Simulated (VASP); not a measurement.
A run of VASP 6.6.1 is set up as follows.

INCAR

```
PREC     = Accurate       # precision mode
ENCUT    = 520            # plane-wave cutoff, eV
EDIFF    = 1E-8           # SCF threshold, eV
ISMEAR   = -1             # smearing method
SIGMA    = 0.05           # smearing width, eV
LREAL    = F              # projectors in reciprocal space
LASPH    = T              # aspherical terms in the spheres
NELM     = 100            # most SCF steps
ALGO     = Normal         # electronic algorithm
ISIF     = 2              # what is computed and relaxed
LWAVE    = F              # write WAVECAR
LCHARG   = F              # write CHGCAR
GGA      = PE             # functional
LEFG     = T            
ISYM     = 0            
NBANDS   = 18             # bands
```

Contents of KPOINTS:

```
Automatic mesh
0
Gamma
  14 14 8
  0.5 0.5 0.5
```

File POSCAR:

```
Ag
1.0
    2.9299980804      0.0000000000      0.0000000000
   -1.4649990402      2.5374527707      0.0000000000
    0.0000000000      0.0000000000      4.7900000000
Ag
2
Direct
    0.3333333333      0.6666666667      0.2500000000
    0.7076223249      0.3333333333      0.7500000000
```

Potentials or basis: VASP PAW PBE potentials, release 64 (Ag).

Command:

```sh
$ cat potpaw_PBE.64/Ag/POTCAR > POTCAR
$ mpirun -np 1 vasp_std > vasp.out
```

**Question.** What does it give for the pressure?

**Answer.** 0.3 GPa.

**Question.** What does it give for the band gap on the k mesh?

**Answer.** Zero (bands 11 and 12 overlap by 6.84 eV).

Forces in eV/Å, atoms in the order of the input:
```
Ag   0.100  0.017  0.000
Ag  -0.100 -0.017  0.000
```

Caveat: without QUAD_EFG the Cq values of the log hold for a quadrupole moment of 1 mb, not for the nuclei.

The VASP run behind this (2 atoms in its input) needed 30 min on one MPI rank of Intel Xeon 8259CL. The host was shared with other jobs, which can slow a run.
